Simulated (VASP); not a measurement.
Input of a VASP 6.6.1 run:

INCAR

```
SYSTEM = SnSe2
  ALGO = Normal
  DIPOL = 0.5 0.5 0.295
  EDIFF = 1E-6
  EDIFFG = -0.005
  ENCUT = 600
  GGA = PS
  IBRION = 2
  IDIPOL = 3
  ISIF = 3
  ISMEAR = -1
  LASPH = .True.
  LCHARG = .False.
  LDIPOL = .True.
  LREAL = .False.
  LWAVE = .False.
  NELM = 100
  NSW = 80
  PREC = Accurate
  SIGMA = 0.02
```

Contents of KPOINTS:

```
k-points
0
Gamma
  12 12 1
  0 0 0
```

File POSCAR:

```
SnSe2
1.0
    3.7944583551      0.0000000000      0.0000000000
   -1.8972291775      3.2860973291      0.0000000000
    0.0000000000      0.0000000000     30.5319178408
Sn Se
1 2
Direct
    0.3333333333      0.6666666667      0.2947734907
    0.6666666667      0.3333333333      0.3512628578
    0.6666666667      0.3333333333      0.2382841237
```

Potentials or basis: VASP PAW PBE potentials, release 64 (Sn_d, Se).

Command:

```bash
$ cat potpaw_PBE.64/Sn_d/POTCAR potpaw_PBE.64/Se/POTCAR > POTCAR
$ mpirun -np 1 vasp_std > vasp.out
```

What does it give for the band gap on the k mesh?

Zero (bands 13 and 14 overlap by 0.05 eV).

What does it give for the space group after relaxing (to 0.1 Å)?

P-6m2 (No. 187).

What does it give for the relaxed cell?

a = 3.731 Å, b = 3.731 Å, c = 30.387 Å, α = 90.00°, β = 90.00°, γ = 120.00°.

Final structure:
```
CELL_PARAMETERS angstrom
3.73124 0.00000 0.00000
-1.86562 3.23135 0.00000
0.00000 0.00000 30.38662
ATOMIC_POSITIONS crystal
Sn 0.33333 0.66667 0.29477
Se 0.66667 0.33333 0.35114
Se 0.66667 0.33333 0.23841
```

Caveat: the relaxation moved the vacuum too, so the length across it says nothing of the material; spin-orbit coupling is left out, which moves the levels of the heavy elements.

The PBEsol cell relaxation behind this (3 atoms in its input) took 16 min (wall time) on one MPI rank of AMD EPYC 7R13. The host was shared with other jobs, which can slow a run.
